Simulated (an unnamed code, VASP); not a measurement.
## TiAl3 in VASP and in the unnamed code

Contents of INCAR:

```
  PREC = Accurate
  ENCUT = 600
  EDIFF = 1E-6
  ISMEAR = 0
  SIGMA = 0.2
  LREAL = F
  LASPH = T
  NELM = 100
  ALGO = Fast
  ISIF = 3
  LWAVE = F
  LCHARG = F
  GGA = PE
  IBRION = 2
  NSW = 36
  EDIFFG = -0.08
```

Contents of KPOINTS:

```
regular mesh
0
Gamma
  6 6 6
```

The input POSCAR:

```
TiAl3
1.0
   -2.2162489600      2.2162489600      3.9346161900
    2.2162489600     -2.2162489600      3.9346161900
    2.2162489600      2.2162489600     -3.9346161900
Ti Al
1 3
Direct
    0.0000000000      0.0000000000      0.0000000000
    0.7500000000      0.2500000000      0.5000000000
    0.2500000000      0.7500000000      0.5000000000
    0.5000000000      0.5000000000      0.0000000000
```

Input for the unnamed code:

```yaml
crystal:
  lattice:
    - [-2.21624896, 2.21624896, 3.93461619]
    - [2.21624896, -2.21624896, 3.93461619]
    - [2.21624896, 2.21624896, -3.93461619]
  atoms:
    - { symbol: Ti, position: [0.0, 0.0, 0.0] }
    - { symbol: Al, position: [0.75, 0.25, 0.5] }
    - { symbol: Al, position: [0.25, 0.75, 0.5] }
    - { symbol: Al, position: [0.5, 0.5, 0.0] }
basis:
  ecutwfc: 420
kpoints:
  mp_grid: { grid: [6, 6, 6] }
hamiltonian:
  xc: pbe
scf:
  occupations: { method: gaussian, width: 0.2 }
  lower_state_search: "off"
output:
  forces: true
  stress: true
  eigenvalues: true
relax:
  adjacent_minimum: "off"
  f_tol: 0.08
  max_steps: 16
  cell: { stress_tol: 0.8 }
```

Change from the starting cell: species swapped into the Li3Cu type (I4/mmm, No. 139).

Alike in both runs: task relaxation of cell and atoms; functional PBE; k mesh 6 × 6 × 6; occupations gaussian, width 0.2 eV; no spin polarisation.

|  | VASP | unnamed code |
| --- | --- | --- |
| version | VASP 6.6.1 | unnamed code |
| potentials or method | VASP PAW PBE potentials, release 64 (Ti_sv, Al), cutoff 600 eV | scalar-relativistic, plane waves, PAW |
| valence electrons in the cell | 21 | 21 |

VASP gave:

```
gap on the k mesh at the Fermi level, each at its own relaxed structure (eV) : none
relaxed volume (Å³/atom)                                                     : 15.94
relaxed cell length with the largest relative difference (Å)                 : 5.094
```

Question: What did the unnamed code give for the same quantities?

Answer: gap on the k mesh at the Fermi level, each at its own relaxed structure (eV): none; relaxed volume (Å³/atom): 15.97; relaxed cell length with the largest relative difference (Å): 5.098.

A gap of «none» marks a metal or a gap that the smearing closes.

Noted on VASP's run: the volume moved by over 15 %.

Run times:

- unnamed code: 18 s of wall time on 1 thread of an Arm Neoverse V2, started by `dft run input.yaml --threads 1 --pin off --max-ram 2560MiB --backend cpu --events-out ev --progress --plain --runs-dir out`.

Each run was timed once on a shared host, so it is rough. The unnamed code's time covers its whole relaxation, of 7 steps. The unnamed code was a development build. These times show the scale of the cost.
